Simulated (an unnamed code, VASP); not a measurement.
**ZnO: VASP beside the unnamed code**

Contents of POSCAR:

```
ZnO
1.0
    3.2493100000      0.0000000000      0.0000000000
   -1.6246500000      2.8139800000      0.0000000000
    0.0000000000      0.0000000000      5.2057100000
Zn O
2 2
Direct
    0.3373441224      0.6803000000      0.4958100000
    0.6714600000      0.3401200000      0.0058500000
    0.6568700000      0.3352300000      0.3892800000
    0.3302000000      0.6481400000      0.8765900000
```

Contents of INCAR.step1:

```
PREC = Accurate
ENCUT = 520
ISMEAR = 0
SIGMA = 0.01
LREAL = False
LASPH = True
NELM = 80
NBANDS = 26
GGA = PE
ALGO = Normal
EDIFF = 1E-4
LWAVE = True
LCHARG = False
```

INCAR.step2

```
PREC = Accurate
ENCUT = 520
EDIFF = 1E-7
ISMEAR = 0
SIGMA = 0.01
LREAL = False
LASPH = True
NELM = 80
ALGO = Normal
ISIF = 2
LWAVE = False
LCHARG = False
METAGGA = R2SCAN
LMIXTAU = True
NBANDS = 26
ISTART = 1
```

File KPOINTS:

```
regular mesh
0
Gamma
  6 6 4
```

Input for the unnamed code:

```yaml
crystal:
  lattice:
    - [3.24931, 0.0, 0.0]
    - [-1.62465, 2.81398, 0.0]
    - [0.0, 0.0, 5.20571]
  atoms:
    - { symbol: Zn, position: [0.3373441223521301, 0.6803, 0.49581] }
    - { symbol: Zn, position: [0.67146, 0.34012, 0.00585] }
    - { symbol: O, position: [0.65687, 0.33523, 0.38928] }
    - { symbol: O, position: [0.3302, 0.64814, 0.87659] }
basis:
  ecutwfc: 650.0
  xc_grid: 2
kpoints:
  mp_grid:
    grid: [6, 6, 4]
hamiltonian:
  xc: r2scan
scf:
  convergence:
    dr2_threshold: 1.0e-09
  occupations:
    method: fixed
output:
  forces: true
  stress: true
```

Alike in both runs: task single point; functional r2SCAN; k mesh 6 × 6 × 4; no spin polarisation.

|  | VASP | unnamed code |
| --- | --- | --- |
| version | VASP 6.6.1 | unnamed code |
| potentials or method | VASP PAW PBE potentials, release 64 (Zn, O), cutoff 520 eV | plane waves, PAW |
| occupations | gaussian, width 0.01 eV | fixed |
| valence electrons in the cell | 36 | 36 |

```csv
,VASP,unnamed code,unnamed code less VASP
pressure (GPa),0.1,-0.9,-0.98
"traceless stress, the component that is largest in VASP (GPa)",-1.40,-1.32,+0.080
rms of the force components (eV/Å),0.332,0.322,-0.0108
```

VASP's potentials were made for PBE, not for r2SCAN. Atom by atom the forces differ by 0.016 eV/Å (rms over components). The unnamed code's warnings: stress scf threshold loose.
